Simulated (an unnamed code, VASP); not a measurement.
One calculation of VN, two programs

File INCAR:

```
SYSTEM = VN
  ALGO = Normal
  EDIFF = 1E-6
  ENCUT = 600
  GGA = PS
  GGA_COMPAT = .FALSE.
  ISIF = 2
  ISMEAR = 1
  ISPIN = 2
  LASPH = .TRUE.
  LCHARG = .FALSE.
  LMAXMIX = 4
  LORBIT = 11
  LREAL = .FALSE.
  LWAVE = .FALSE.
  MAGMOM = 0.3 0
  NBANDS = 20
  NELM = 200
  PREC = Accurate
  SIGMA = 0.26
```

KPOINTS

```
k-points
0
G
  6 6 6
  0 0 0
```

Contents of POSCAR:

```
VN
1.0
    0.0000000000      2.0624650000      2.0624650000
    2.0624650000      0.0000000000      2.0624650000
    2.0624650000      2.0624650000      0.0000000000
V N
1 1
Direct
    0.0000000000      0.0000000000      0.0000000000
    0.5000000000      0.5000000000      0.5000000000
```

Input for the unnamed code:

```yaml
crystal:
  lattice:
    - [0.0, 2.062465, 2.062465]
    - [2.062465, 0.0, 2.062465]
    - [2.062465, 2.062465, 0.0]
  atoms:
    - { symbol: V, position: [0.0, 0.0, 0.0], spin: 0.3 }
    - { symbol: "N", position: [0.5, 0.5, 0.5] }
basis:
  ecutwfc: 420
kpoints:
  mp_grid: { grid: [6, 6, 6] }
hamiltonian:
  xc: pbesol
scf:
  occupations: { method: cold, width: 0.26 }
  lower_state_search: "off"
  max_iter: 30
  convergence: { dr2_threshold: "1e-5 eV" }
output:
  forces: true
  stress: true
  eigenvalues: true
  populations: true
magnetization:
  spin_polarized: true
```

Alike in both runs: task single point; functional PBEsol; k mesh 6 × 6 × 6; collinear spin.

|  | VASP | unnamed code |
| --- | --- | --- |
| version | VASP 6.6.1 | unnamed code |
| potentials or method | VASP PAW PBE potentials, release 64 (V_sv, N) | scalar-relativistic, plane waves, PAW |
| plane-wave cutoff (eV) | 600 | 420 |
| occupations | methfessel-paxton of order 1, width 0.26 eV | cold, width 0.26 eV |
| valence electrons in the cell | 18 | 18 |

The unnamed code gave:

* gap on the k mesh at the Fermi level (eV): none
* pressure (GPa): -11.0
* net moment per atom (μB): 0.11
* size of the moment on the site where the two differ most (μB): 0.18

Problem. What did VASP give for the same quantities?

Solution. gap on the k mesh at the Fermi level (eV): none; pressure (GPa): -10.3; net moment per atom (μB): 0.20; size of the moment on the site where the two differ most (μB): 0.39.

VASP's potentials were made for PBE, not for PBEsol. Site moments also hang on the region over which each program counts them. A gap of «none» marks a metal or a gap that the smearing closes. The unnamed code's warnings: force scf threshold loose, stability check not made, stress scf threshold loose.

The k mesh is coarse, so the values compare programs but aren't converged.

Cost of the runs:

|  | unnamed code | VASP |
| --- | --- | --- |
| wall time | 3.6 s | not given |
| run on | 1 thread | 1 core |
| processor | not recorded | Intel Xeon 8259CL |
| launch command | `dft run input.yaml --threads 1 --pin off --max-ram 1331MiB --backend cpu --events-out ev --progress --plain --runs-dir out` | `mpirun -np 1 vasp_std > vasp.out` |

Each time is that of a single run on a host shared with other jobs, which can slow it. A time includes anything else that the run computed. The unnamed code was a development build. These times show the scale of the cost.
